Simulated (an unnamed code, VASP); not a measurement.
## Sr3Bi: VASP beside the unnamed code

```
Sr Bi
1.0
     5.63213    0.00000    0.00000
    -2.81607    4.87757    0.00000
     0.00000    0.00000    4.77690
Sr Bi
3 1
Direct
  0.70643 0.00000 0.50000
  0.00000 0.70643 0.50000
  0.29357 0.29357 0.50000
  0.00000 0.00000 0.00000
```

Alike in both runs: task relaxation of cell and atoms; functional PBE; k mesh 6 × 6 × 4; occupations gaussian, width 0.1 eV; no spin polarisation.

|  | VASP | unnamed code |
| --- | --- | --- |
| version | VASP 6.6.1 | unnamed code |
| potentials or method | VASP PAW PBE potentials, release 64 (Sr_sv, Bi_d), cutoff 600 eV | scalar-relativistic, plane waves, PAW |
| valence electrons in the cell | 45 | 45 |

```tsv
	VASP	unnamed code	unnamed code less VASP
gap on the k mesh at the Fermi level, each at its own relaxed structure (eV)	none	none	-
relaxed volume (Å³/atom)	56.16	56.35	+0.191
relaxed length of the cell vector where the two differ most in proportion (Å)	4.597	4.624	+0.0261
```

A gap of «none» marks a metal or a gap that the smearing closes.

Spin-orbit coupling is off throughout. Noted on VASP's run: the volume moved by over 15 %.

Time and hardware:

|  | VASP | unnamed code |
| --- | --- | --- |
| wall time | not given | 117 s |
| run on | 1 core | 1 thread |
| processor | AMD EPYC 7R13 | Arm Neoverse V1 |
| launch command | `mpirun -np 1 vasp_std > vasp.out` | `dft run input.yaml --threads 1 --pin off --max-ram 2560MiB --backend cpu --events-out ev --progress --plain --runs-dir out` |

Each time is that of a single run on a host shared with other jobs, which can slow it. The unnamed code's time covers its whole relaxation, of 13 steps. The unnamed code was a development build. These times show the scale of the cost.
